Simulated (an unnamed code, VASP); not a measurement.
# Two plane-wave programs on ZnSe

```
Zn Se
1.0
     0.00000    2.82035    2.82035
     2.82035    0.00000    2.82035
     2.82035    2.82035    0.00000
Zn Se
1 1
Cartesian
  0.0000 0.0000 0.0000
  1.4102 1.4102 1.4102
```

Alike in both runs: task single point; functional r2SCAN; dispersion rVV10; k mesh 8 × 8 × 8; occupations gaussian, width 0.02 eV; no spin polarisation.

```csv
,VASP,unnamed code
version,VASP 6.6.1,unnamed code
potentials or method,"VASP PAW PBE potentials, release 64 (Zn, Se)","scalar-relativistic, plane waves, PAW"
plane-wave cutoff (eV),550,500
valence electrons in the cell,18,28
```

The unnamed code gave:

| Property | Result |
| --- | --- |
| gap on the k mesh at the Fermi level (eV) | 1.87 |
| least direct gap on the mesh (eV) | 1.87 |
| pressure (GPa) | 0.0 |

Task: Which values does VASP return?

Result: gap on the k mesh at the Fermi level (eV): 1.88; least direct gap on the mesh (eV): 1.88; pressure (GPa): 0.2.

VASP's potentials were made for PBE, not for r2SCAN. VASP's potentials hold 18 valence electrons a cell and the unnamed code's 28, so a difference there can come from the potentials and not from the codes.

Cost of the runs:

|  | VASP | unnamed code |
| --- | --- | --- |
| wall time | not given | 3.2 s |
| run on | 1 core | 4 threads |
| processor | Intel Xeon 8259CL | Intel Xeon 6975P-C (Granite Rapids) |
| launch command | `mpirun -np 1 vasp_std > vasp.out` | `dft run input.yaml --threads 4 --pin off --max-ram 12288MiB --backend cpu --events-out ev --progress --plain --runs-dir out` |

Each run was timed once on a host shared with other jobs, which can slow it. A run may also have computed things that aren't shown. The unnamed code was a development build. These times show the scale of the cost.
